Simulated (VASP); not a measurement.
# MgSiN (P4/mmm) in VASP: relaxation of cell and atoms with PBE

Aim: the relaxation of cell and atoms of MgSiN with PBE.

Everything below comes from runs of VASP 6.6.1. Logs are shortened: lines on timing, memory, paths and dates and some standing lists are left out, and cuts for length are marked.

### 1 The cell of the first run

It takes space group P4/mmm (No. 123, tetragonal). The conventional cell has a = 3.373 Å, b = 3.373 Å, c = 3.436 Å, α = 90.00°, β = 90.00°, γ = 90.00°. Within 2.3 Å of Mg (site symmetry 4/mmm) lie 2 Si at 1.72 Å. Si (site symmetry 4/mmm) has 2 Mg at 1.72 Å and 4 N at 2.39 Å within 2.4 Å. Within 3.2 Å of N (site symmetry 4/mmm) lie 4 Si at 2.39 Å and 8 Mg at 2.94 Å.

The cell was generated, and may not be a known phase.

### 2 Relaxation of cell and atoms, PBE

Contents of INCAR:

```
SYSTEM = MgSiN
PREC = Accurate
ENCUT = 1330
EDIFF = 1E-7
ISMEAR = 0
SIGMA = 0.1
LREAL = .FALSE.
LASPH = .TRUE.
NELM = 120
ALGO = Normal
ISIF = 3
LWAVE = .FALSE.
LCHARG = .FALSE.
GGA = PE
IBRION = 2
NSW = 90
EDIFFG = -0.04
GGA_COMPAT = .FALSE.
NELMIN = 4
```

Contents of KPOINTS:

```
regular mesh
0
G
  6 6 6
  0 0 0
```

Contents of POSCAR:

```
MgSiN
1.0
    3.3733185100      0.0000000000      0.0000000000
    0.0000000000      3.3733185100      0.0000000000
    0.0000000000      0.0000000000      3.4358674100
Mg Si N
1 1 1
Direct
    0.5000000000      0.5000000000      0.5000000000
    0.5000000000      0.5000000000      0.0000000000
    0.0000000000      0.0000000000      0.0000000000
```

Potentials or basis: VASP PAW PBE potentials, release 64 (Mg_sv, Si, N_h).

Run with:

```sh
$ cat potpaw_PBE.64/Mg_sv/POTCAR potpaw_PBE.64/Si/POTCAR potpaw_PBE.64/N_h/POTCAR > POTCAR
$ mpirun -np 1 vasp_std > vasp.out
```

OUTCAR:

```text
SYSTEM = MgSiN
   PREC = Accurate
   ENCUT = 1330
   EDIFF = 1E-7
   ISMEAR = 0
   LREAL = .FALSE.
   LASPH = .TRUE.
   NELM = 120
   ISIF = 3
   GGA = PE
   IBRION = 2
   NSW = 90
   EDIFFG = -0.04
   NELMIN = 4

 ion  position               nearest neighbor table
   1  0.500  0.500  0.500-   2 1.72   2 1.72
   2  0.500  0.500  0.000-   1 1.72   1 1.72
   3  0.000  0.000  0.000-

  LATTYP: Found a simple tetragonal cell.
 ALAT       =     3.3733185100
 C/A-ratio  =     1.0185422455

  Lattice vectors:

 A1 = (   3.3733185100,   0.0000000000,   0.0000000000)
 A2 = (   0.0000000000,   3.3733185100,   0.0000000000)
 A3 = (   0.0000000000,   0.0000000000,   3.4358674100)

Analysis of symmetry for initial positions (statically):
=====================================================================
 Subroutine PRICEL returns:
 Original cell was already a primitive cell.

 Routine SETGRP: Setting up the symmetry group for a
 simple tetragonal supercell.

 Subroutine GETGRP returns: Found 16 space group operations
 (whereof 16 operations were pure point group operations)
 out of a pool of 16 trial point group operations.

The static configuration has the point symmetry D_4h.

Analysis of symmetry for dynamics (positions and initial velocities):
=====================================================================
 Subroutine PRICEL returns:
 Original cell was already a primitive cell.

 Routine SETGRP: Setting up the symmetry group for a
 simple tetragonal supercell.

 Subroutine GETGRP returns: Found 16 space group operations
 (whereof 16 operations were pure point group operations)
 out of a pool of 16 trial point group operations.

The dynamic configuration has the point symmetry D_4h.

 Subroutine INISYM returns: Found 16 space group operations
 (whereof 16 operations are pure point group operations),
 and found     1 'primitive' translations

----------------------------------------------------------------------------------------

                                     Primitive cell

  volume of cell :      39.0977

  direct lattice vectors                    reciprocal lattice vectors
     3.373318510  0.000000000  0.000000000     0.296443990  0.000000000  0.000000000
     0.000000000  3.373318510  0.000000000     0.000000000  0.296443990  0.000000000
     0.000000000  0.000000000  3.435867410     0.000000000  0.000000000  0.291047320

  length of vectors
     3.373318510  3.373318510  3.435867410     0.296443990  0.296443990  0.291047320

  position of ions in fractional coordinates (direct lattice)
     0.500000000  0.500000000  0.500000000
     0.500000000  0.500000000  0.000000000
     0.000000000  0.000000000  0.000000000

  ion indices of the primitive-cell ions
   primitive index   ion index
                 1           1
                 2           2
                 3           3

----------------------------------------------------------------------------------------

 KPOINTS: regular mesh

Automatic generation of k-mesh.
 Grid dimensions read from file:
 generate k-points for:    6    6    6

 Generating k-lattice:

  Cartesian coordinates                     Fractional coordinates (reciprocal lattice)
     0.049407332  0.000000000  0.000000000     0.166666667  0.000000000  0.000000000
     0.000000000  0.049407332  0.000000000     0.000000000  0.166666667  0.000000000
     0.000000000  0.000000000  0.048507887     0.000000000  0.000000000  0.166666667

  Length of vectors
     0.049407332  0.049407332  0.048507887

  Shift w.r.t. Gamma in fractional coordinates (k-lattice)
     0.000000000  0.000000000  0.000000000

 Subroutine IBZKPT returns following result:
 ===========================================

 Found     40 irreducible k-points:

 Following reciprocal coordinates:
            Coordinates               Weight
  0.000000  0.000000  0.000000      1.000000
  0.166667  0.000000  0.000000      4.000000
  0.333333  0.000000  0.000000      4.000000
  0.500000  0.000000  0.000000      2.000000
  0.166667  0.166667  0.000000      4.000000
  0.333333  0.166667  0.000000      8.000000
[... 16 lines left out ...]
  0.333333  0.000000  0.333333      8.000000
  0.500000  0.000000  0.333333      4.000000
 [... further k-points ...]
   k-points           NKPTS =     40   k-points in BZ     NKDIM =     40   number of bands    NBANDS=     13
   number of dos      NEDOS =    301   number of ions     NIONS =      3
   total plane-waves  NPLWV =  67200
   dimension x,y,z NGX =    40 NGY =   40 NGZ =   42
   dimension x,y,z NGXF=    80 NGYF=   80 NGZF=   84
   ions per type =               1   1   1
   NGX,Y,Z   is equivalent  to a cutoff of  19.71, 19.71, 20.32 a.u.
   NGXF,Y,Z  is equivalent  to a cutoff of  39.43, 39.43, 40.64 a.u.
 SYSTEM =  MgSiN
   PREC   = accura    normal or accurate (medium, high low for compatibility)
   ISTART =      0    job   : 0-new  1-cont  2-samecut
   ICHARG =      2    charge: 1-file 2-atom 10-const
   ISPIN  =      1    spin polarized calculation?
   LNONCOLLINEAR =      F non collinear calculations
   LSORBIT =      F    spin-orbit coupling
   LASPH  =      T    aspherical Exc in radial PAW
   ENCUT  = 1330.0 eV  97.75 Ry    9.89 a.u.  10.03 10.03 10.22*2*pi/ulx,y,z
   NELM   =    120;   NELMIN=  4; NELMDL= -5     # of ELM steps
   EDIFF  = 0.1E-06   stopping-criterion for ELM
   LREAL  =      F    real-space projection
   EDIFFG = -.4E-01   stopping-criterion for IOM
   NSW    =     90    number of steps for IOM
   IBRION =      2    ionic relax: 0-MD 1-quasi-New 2-CG
   NFREE  =      1    steps in history (QN), initial steepest desc. (CG)
   ISIF   =      3    stress and relaxation
   ISYM   =      2    0-nonsym 1-usesym 2-fastsym
   POTIM  = 0.5000    time-step for ionic-motion
   TEBEG  =    0.0;   TEEND  =   0.0 temperature during run
   PSTRESS=    0.0 pullay stress
   NELECT =      19.0000    total number of electrons
   NUPDOWN=      -1.0000    fix difference up-down
   EMIN   =  10.00;   EMAX   =-10.00  energy-range for DOS
   EFERMI =   0.00;   METHOD = LEGACY
   ISMEAR =     0;   SIGMA  =   0.10  broadening in eV -4-tet -1-fermi 0-gaus
   EFERMI_NEDOS =   21; number of points for ismear=-14 and -15
   IALGO  =     38    algorithm
   IMIX   =      4    mixing-type and parameters
     AMIX     =   0.40;   BMIX     =  1.00
     AMIX_MAG =   1.60;   BMIX_MAG =  1.00
  volume/ion in A,a.u.               =      13.03        87.95
  Fermi-wavevector in a.u.,A,eV,Ry     =   1.287090  2.432248 22.539429  1.656601
  Thomas-Fermi vector in A             =   2.419125
   LORBIT       =      0    0 simple, 1 ext, 2 COOP (PROOUT), +10 PAW based schemes
   GGA     = PE    functional components
   LHFCALC =     F    Hartree Fock is set to
   AEXX    =    0.0000 exact exchange contribution
   IVDW    =     0    specifies the selected vdW correction
   LEPSILON=     F    determine dielectric tensor
   LRPA    =     F    only Hartree local field effects (RPA)
 conjugate gradient relaxation of ions
 non-spin polarized calculation
 Gauss-broadening in eV      SIGMA  =   0.10
  energy-cutoff  :     1330.00
  volume of cell :       39.10
 maximum number of plane-waves:      4324
   NGX = 21   NGY = 21   NGZ = 21

--------------------------------------- Ionic step        1  -------------------------------------------

 number of electron      19.0000001 magnetization

 Free energy of the ion-electron system (eV)
  ---------------------------------------------------
  ext. energy  EPLUGINS =         0.00000000
  ---------------------------------------------------
  free energy    TOTEN  =        -1.48494506 eV

  energy without entropy =       -1.47878232  energy(sigma->0) =       -1.48186369

------------------------ aborting loop because EDIFF is reached ----------------------------------------

  FORCE on cell =-STRESS in cart. coord.  units (eV):
  Direction    XX          YY          ZZ          XY          YZ          ZX
  --------------------------------------------------------------------------------------
  -------------------------------------------------------------------------------------
  Total       -6.0302235     -6.0302235     68.4222969      0.0000000      0.0000000     -0.0000000
  in kB     -247.1114652   -247.1114652   2803.8652401      0.0000000      0.0000000     -0.0000000
  external PRESSURE =     769.8807699 kB  Pullay stress =       0.0000000 kB
[... 866 lines left out ...]
 k-point    24 :       0.5000    0.0000    0.3333
  band No.  band energies     occupation
      1     -70.4345      2.00000
      2     -37.2445      2.00000
      3     -37.1857      2.00000
      4     -37.1654      2.00000
      5     -10.1219      2.00000
      6      -5.0611      2.00000
      7       1.6665      2.00000
      8       2.6703      2.00000
      9       2.8283      2.00000
     10       5.8183      0.00004
     11       6.7627      0.00000
     12       9.0684      0.00000
     13       9.8091      0.00000

 [... further k-points ...]

[... ionic steps 4 to 9 ...]

--------------------------------------- Ionic step       10  -------------------------------------------

 number of electron      18.9999986 magnetization

------------------------ aborting loop because EDIFF is reached ----------------------------------------

  FORCE on cell =-STRESS in cart. coord.  units (eV):
  Direction    XX          YY          ZZ          XY          YZ          ZX
  --------------------------------------------------------------------------------------
  -------------------------------------------------------------------------------------
  Total        0.2172082      0.2172082      0.0775192      0.0000000     -0.0000000     -0.0000000
  in kB        8.1838786      8.1838786      2.9207356      0.0000000     -0.0000000     -0.0000000
  external PRESSURE =       6.4294976 kB  Pullay stress =       0.0000000 kB
[... 59 lines left out ...]
  energy  without entropy=      -13.9242724589  energy(sigma->0) =      -13.92878927

--------------------------------------- Ionic step       12  -------------------------------------------

 number of electron      18.9999985 magnetization

 Free energy of the ion-electron system (eV)
  ---------------------------------------------------
  ext. energy  EPLUGINS =         0.00000000
  ---------------------------------------------------
  free energy    TOTEN  =       -13.93348012 eV

  energy without entropy =      -13.92435543  energy(sigma->0) =      -13.92891777

 E-fermi :   6.0552     XC(G=0): -10.1630

 val. band max:        6.0392328436   @ k =   0.3333   0.0000   0.1667
 cond. band min:       6.0601896279   @ k =   0.5000   0.0000   0.3333
 fundamental gap:      0.0209567843
 Fermi energy:         6.0551652932

 k-point     1 :       0.0000    0.0000    0.0000
  band No.  band energies     occupation
      1     -69.7978      2.00000
      2     -36.5397      2.00000
      3     -36.5274      2.00000
      4     -36.5274      2.00000
      5     -12.6454      2.00000
      6      -1.0572      2.00000
      7       0.4622      2.00000
      8       1.7404      2.00000
      9       1.7404      2.00000
     10       5.7246      2.00000
     11       8.1360      0.00000
     12      11.3477      0.00000
[... 399 lines left out ...]
  FREE ENERGIE OF THE ION-ELECTRON SYSTEM (eV)
  ---------------------------------------------------
  free  energy   TOTEN  =       -13.9334801176 eV

  energy  without entropy=      -13.9243554321  energy(sigma->0) =      -13.92891777

 reached required accuracy - stopping structural energy minimisation
```

Wall time 7.1 min (1 thread of AMD EPYC 7R13 (Zen 3), shared host); peak memory 0.3 GiB.

Results:

- Free energy: -13.9335 eV
- Relaxed volume: 14.25 Å³/atom
- Relaxed cell: a = 2.752 Å, b = 2.752 Å, c = 5.643 Å, α = 90.00°, β = 90.00°, γ = 90.00°
- Space group after relaxing (to 0.1 Å): P4/mmm (No. 123)
- Energy gained by relaxing: 4149.5 meV/atom
- Ionic steps: 12
- Pressure after relaxing: 0.0 GPa
- Band gap on the k mesh: zero (an odd number of electrons rules out a gap without spin polarisation)

Step by step:
| step | energy change (eV) | largest force (eV/Å) | pressure (GPa) | volume (Å³) |
| --- | --- | --- | --- | --- |
| 1 | 0.0000 | 0.0000 | 76.99 | 39.10 |
| 2 | -9.8562 | 0.0000 | -26.12 | 66.96 |
| 3 | -11.1385 | 0.0000 | -13.34 | 54.90 |
| 4 | -11.1541 | 0.0000 | -13.92 | 55.40 |
| 5 | -11.1670 | 0.0000 | -14.51 | 55.93 |
| 6 | -12.3179 | 0.0000 | -6.22 | 45.07 |
| 7 | -12.4320 | 0.0000 | 1.67 | 41.81 |
| 8 | -12.4468 | 0.0000 | 0.89 | 42.33 |
| 9 | -12.4480 | 0.0000 | 0.61 | 42.54 |
| 10 | -12.4480 | 0.0000 | 0.64 | 42.52 |
| 11 | -12.4484 | 0.0000 | -0.36 | 42.88 |
| 12 | -12.4485 | 0.0000 | 0.01 | 42.75 |

Final structure:
```yaml
crystal:
  lattice:
    - [2.75229, 0.00000, 0.00000]
    - [0.00000, 2.75229, 0.00000]
    - [0.00000, 0.00000, 5.64348]
  atoms:
    - { symbol: Mg, position: [0.50000, 0.50000, 0.50000] }
    - { symbol: Si, position: [0.50000, 0.50000, 0.00000] }
    - { symbol: N, position: [0.00000, 0.00000, 0.00000] }
```

Caveat: a cell axis changed by over 15 % at a fixed basis, so the end point is rough; an odd number of electrons without spin polarisation forces a metal; a magnetic or distorted state may lie lower.

The gap in the log of VASP goes by the Fermi energy; the results here count the filled bands.